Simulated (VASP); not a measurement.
# InSe2 (P4mm) in VASP: further runs, part 3 of 3

VASP 6.6.1.

### 4 Single point, PBEsol

Contents of INCAR:

```
SYSTEM = InSe2
PREC = Accurate
ENCUT = 520
EDIFF = 1E-6
ISMEAR = 0
SIGMA = 0.15
LREAL = .False.
LASPH = .True.
NELM = 60
ALGO = Normal
ISIF = 2
LWAVE = .False.
LCHARG = .False.
GGA = PS
NBANDS = 34
```

Contents of KPOINTS:

```
regular mesh
0
Gamma
  12 12 6
  0 0 0
```

Contents of POSCAR:

```
InSe2
1.0
    3.8327851421      0.0000000000      0.0000000000
    0.0000000000      3.8327851421      0.0000000000
    0.0000000000      0.0000000000      9.3405132186
In Se
2 4
Direct
    0.0000000000      0.5000000000      0.7318800016
    0.5000000000      0.0000000000      0.3216502476
    0.0000000000      0.5000000000      0.3669879169
    0.5000000000      0.0000000000      0.6330120831
    0.0000000000      0.0000000000      0.0000000000
    0.5000000000      0.5000000000      0.0000000000
```

Potentials or basis: VASP PAW PBE potentials, release 64 (In_d, Se).

Command:

```sh
$ cat potpaw_PBE.64/In_d/POTCAR potpaw_PBE.64/Se/POTCAR > POTCAR
$ mpirun -np 1 vasp_std > vasp.out
```

OUTCAR:

```text
SYSTEM = InSe2
   PREC = Accurate
   ENCUT = 520
   EDIFF = 1E-6
   ISMEAR = 0
   LREAL = .False.
   LASPH = .True.
   NELM = 60
   ISIF = 2
   GGA = PS

 ion  position               nearest neighbor table
   1  0.000  0.500  0.732-   4 2.86   4 2.86   4 2.86   4 2.86   5 3.15   6 3.15   6 3.15   5 3.15
                             3 3.41
   2  0.500  0.000  0.322-   3 2.74   3 2.74   3 2.74   3 2.74   4 2.91
   3  0.000  0.500  0.367-   2 2.74   2 2.74   2 2.74   2 2.74   1 3.41
   4  0.500  0.000  0.633-   1 2.86   1 2.86   1 2.86   1 2.86   2 2.91
   5  0.000  0.000  0.000-   6 2.71   6 2.71   6 2.71   6 2.71   1 3.15   1 3.15
   6  0.500  0.500  0.000-   5 2.71   5 2.71   5 2.71   5 2.71   1 3.15   1 3.15

  LATTYP: Found a simple tetragonal cell.
 ALAT       =     3.8327851421
 C/A-ratio  =     2.4370041295

  Lattice vectors:

 A1 = (   3.8327851421,   0.0000000000,   0.0000000000)
 A2 = (   0.0000000000,   3.8327851421,   0.0000000000)
 A3 = (   0.0000000000,   0.0000000000,   9.3405132186)

Analysis of symmetry for initial positions (statically):
=====================================================================
 Subroutine PRICEL returns:
 Original cell was already a primitive cell.

 Routine SETGRP: Setting up the symmetry group for a
 simple tetragonal supercell.

 Subroutine GETGRP returns: Found  8 space group operations
 (whereof  4 operations were pure point group operations)
 out of a pool of 16 trial point group operations.

The static configuration has the point symmetry C_2v.
 The point group associated with its full space group is C_4v.

Analysis of symmetry for dynamics (positions and initial velocities):
=====================================================================
 Subroutine PRICEL returns:
 Original cell was already a primitive cell.
[... 136 lines left out ...]
     AMIX     =   0.40;   BMIX     =  1.00
     AMIX_MAG =   1.60;   BMIX_MAG =  1.00
  volume/ion in A,a.u.               =      22.87       154.33
  Fermi-wavevector in a.u.,A,eV,Ry     =   1.169315  2.209685 18.603220  1.367298
  Thomas-Fermi vector in A             =   2.305790
   LORBIT       =      0    0 simple, 1 ext, 2 COOP (PROOUT), +10 PAW based schemes
   GGA     = PS    functional components
   LHFCALC =     F    Hartree Fock is set to
   AEXX    =    0.0000 exact exchange contribution
   IVDW    =     0    specifies the selected vdW correction
   LEPSILON=     F    determine dielectric tensor
   LRPA    =     F    only Hartree local field effects (RPA)
 non-spin polarized calculation
 Gauss-broadening in eV      SIGMA  =   0.15
  energy-cutoff  :      520.00
  volume of cell :      137.21
 maximum number of plane-waves:      3724
 NGX is ok and might be reduce to    30

 number of electron      49.9999988 magnetization

 Free energy of the ion-electron system (eV)
  ---------------------------------------------------
  ext. energy  EPLUGINS =         0.00000000
  ---------------------------------------------------
  free energy    TOTEN  =       -22.72650868 eV

  energy without entropy =      -22.71094362  energy(sigma->0) =      -22.71872615

 E-fermi :   5.5295     XC(G=0): -10.3261

 val. band max:        5.4852921684   @ k =   0.3333   0.3333   0.0000
 cond. band min:       5.5420696604   @ k =   0.3333   0.2500   0.3333
 fundamental gap:      0.0567774920
 Fermi energy:         5.5295156709

 k-point     1 :       0.0000    0.0000    0.0000
  band No.  band energies     occupation
      1      -9.9764      2.00000
      2      -9.2242      2.00000
      3      -8.8879      2.00000
      4      -8.8867      2.00000
      5      -8.8341      2.00000
      6      -8.8004      2.00000
[... 877 lines left out ...]
     33      11.9113      0.00000
     34      12.7526      0.00000

 [... further k-points ...]

------------------------ aborting loop because EDIFF is reached ----------------------------------------

  FORCE on cell =-STRESS in cart. coord.  units (eV):
  Direction    XX          YY          ZZ          XY          YZ          ZX
  --------------------------------------------------------------------------------------
  -------------------------------------------------------------------------------------
  Total        0.1654817      0.1654817      0.5946306      0.0000000      0.0000000      0.0000000
  in kB        1.9322392      1.9322392      6.9431756      0.0000000      0.0000000      0.0000000
  external PRESSURE =       3.6025513 kB  Pullay stress =       0.0000000 kB

 VOLUME and BASIS-vectors are now :
 -----------------------------------------------------------------------------
  energy-cutoff  :      520.00
  volume of cell :      137.21
      direct lattice vectors                 reciprocal lattice vectors
     3.832785142  0.000000000  0.000000000     0.260906877  0.000000000  0.000000000
     0.000000000  3.832785142  0.000000000     0.000000000  0.260906877  0.000000000
     0.000000000  0.000000000  9.340513219     0.000000000  0.000000000  0.107060498

 POSITION                                       TOTAL-FORCE (eV/Angst)
 -----------------------------------------------------------------------------------
      0.00000      1.91639      6.83613         0.000000      0.000000     -0.331767
      1.91639      0.00000      3.00438         0.000000      0.000000     -0.032046
      0.00000      1.91639      3.42786         0.000000      0.000000     -0.062161
      1.91639      0.00000      5.91266         0.000000      0.000000      0.303067
      0.00000      0.00000      0.00000         0.000000      0.000000      0.061453
      1.91639      1.91639      0.00000         0.000000      0.000000      0.061453
 -----------------------------------------------------------------------------------
    total drift:                                0.000000      0.000000     -0.000561

  FREE ENERGIE OF THE ION-ELECTRON SYSTEM (eV)
  ---------------------------------------------------
  free  energy   TOTEN  =       -22.7265086783 eV

  energy  without entropy=      -22.7109436173  energy(sigma->0) =      -22.71872615
```

OSZICAR:

```text
N       E                     dE             d eps       ncg     rms          rms(c)
DAV:   1     0.452485024410E+03    0.45249E+03   -0.22240E+04  7616   0.162E+03
DAV:   2     0.385811161433E+02   -0.41390E+03   -0.39565E+03  7802   0.403E+02
DAV:   3    -0.199962100918E+02   -0.58577E+02   -0.55853E+02  9676   0.152E+02
DAV:   4    -0.231654309433E+02   -0.31692E+01   -0.31254E+01  9278   0.335E+01
DAV:   5    -0.232715639730E+02   -0.10613E+00   -0.10593E+00 10392   0.667E+00    0.794E+00
DAV:   6    -0.227641456880E+02    0.50742E+00   -0.70743E-01 10534   0.151E+01    0.465E+00
DAV:   7    -0.227332811031E+02    0.30865E-01   -0.48141E-01 11302   0.613E+00    0.115E+00
DAV:   8    -0.227264423686E+02    0.68387E-02   -0.68644E-02 11310   0.295E+00    0.573E-01
DAV:   9    -0.227265149851E+02   -0.72617E-04   -0.75482E-03  8618   0.414E-01    0.189E-01
DAV:  10    -0.227265043670E+02    0.10618E-04   -0.38303E-04 11974   0.200E-01    0.104E-01
DAV:  11    -0.227265135291E+02   -0.91621E-05   -0.10015E-04 11188   0.960E-02    0.400E-02
DAV:  12    -0.227265084616E+02    0.50675E-05   -0.13528E-05  9502   0.313E-02    0.927E-03
DAV:  13    -0.227265086783E+02   -0.21675E-06   -0.32996E-06  7610   0.923E-03
   1 F= -.22726509E+02 E0= -.22718726E+02  d E =-.155651E-01
```

Run time: 14 min. Hardware: 1 thread of Intel Xeon 8259CL, shared host; peak memory 0.53 GiB.

What came out:

```yaml
Free_energy: -22.7265 eV
Pressure: 0.4 GPa
Largest_force: 0.332 eV/Å
Band_gap_on_the_k_mesh: zero (bands 25 and 26 overlap by 2.13 eV)
```

Forces on the atoms (eV/Å):
```
In   0.000  0.000 -0.332
In   0.000  0.000 -0.032
Se   0.000  0.000 -0.062
Se   0.000  0.000  0.303
Se   0.000  0.000  0.061
Se   0.000  0.000  0.061
```

Caveat: the cell differs from its parent crystal (all In atoms moved -0.250 Å, as atom 1 towards its neighbour atom 3 (Se) at 3.158 Å); the PAW data sets were made with another functional, which shifts forces and pressure a little; spin-orbit coupling is left out, which moves the levels of the heavy elements.

### 5 Overview

| cell | gap on the mesh (eV) | pressure (GPa) | largest force (eV/Å) |
| --- | --- | --- | --- |
| as given, atomic positions A | none | 2.0 | 1.18 |
| as given, atomic positions B | none | 1.0 | 0.66 |
| as given, atomic positions C | none | 0.4 | 0.33 |

Alike in all rows: task single point; level PBEsol; potentials or basis VASP PAW PBE potentials, release 64 (In_d, Se); no spin polarisation; k mesh 12 × 12 × 6; cutoff (eV) 520; smearing gaussian 0.15 eV.

Caveats: the PAW data sets were made with another functional, which shifts forces and pressure a little; spin-orbit coupling is left out, which moves the levels of the heavy elements.

Total energies depend on the potentials used, so only differences within one code and one set of settings carry meaning.

The gap in the log of VASP goes by the Fermi energy; the results here count the filled bands.